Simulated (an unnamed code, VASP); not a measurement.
## BaMg2B2: VASP beside the unnamed code

```
Ba Mg B
1.0
    -3.14110   -3.13528    0.00235
    -0.00272    3.13481    4.65504
    -3.13105    6.26427   -4.64990
Ba Mg B
2 4 4
Direct
  0.50000 0.49998 0.50002
  0.00003 0.00005 0.00001
  0.62514 0.37496 0.87513
  0.12505 0.87491 0.37505
  0.87491 0.12507 0.62486
  0.37488 0.62502 0.12495
  0.29535 0.88340 0.70569
  0.79548 0.38340 0.20583
  0.20462 0.61669 0.79427
  0.70454 0.11653 0.29419
```

Change from the starting cell: cell x2, atoms moved at random (sigma 0.15 Å) and cell strained at random (1.5 %), then relaxed without symmetry.

Alike in both runs: functional PBE; k mesh 6 × 4 × 4; occupations gaussian, width 0.2 eV; no spin polarisation.

The unnamed code relaxed the structure, and its values are those at the end. VASP's run is a single point on that final structure, the one shown.

```csv
,VASP,unnamed code
version,VASP 6.6.1,unnamed code
potentials or method,"VASP PAW PBE potentials, release 64 (Ba_sv, Mg, B)","scalar-relativistic, plane waves, PAW"
plane-wave cutoff (eV),520,420
valence electrons in the cell,40,72
```

The unnamed code gave:

- gap on the k mesh at the Fermi level (eV): none
- pressure (GPa): 0.0
- rms of the force components (eV/Å): 0.005

Task: Which values does VASP return?

Result: gap on the k mesh at the Fermi level (eV): none; pressure (GPa): 0.4; rms of the force components (eV/Å): 0.014.

A gap of «none» marks a metal or a gap that the smearing closes. The functional is the same, so the differences come from potentials, cutoffs and numerics. VASP's potentials hold 40 valence electrons a cell and the unnamed code's 72, so a difference there can come from the potentials and not from the codes.

Spin-orbit coupling is off throughout.

Time and hardware:

|  | VASP | unnamed code |
| --- | --- | --- |
| wall time | not given | 7.3 min |
| run on | 1 core | 1 thread |
| processor | Intel Xeon 6975P-C (Granite Rapids) | Intel Xeon at 2.5 GHz (Skylake/Cascade Lake) |
| launch command | `mpirun -np 1 vasp_std > vasp.out` | `dft run input.yaml --threads 1 --pin off --max-ram 2560MiB --backend cpu --events-out ev --progress --plain --runs-dir out` |

Each time is that of a single run on a shared host, so it is rough. The unnamed code's time covers its whole relaxation, of 6 steps. The unnamed code was a development build.
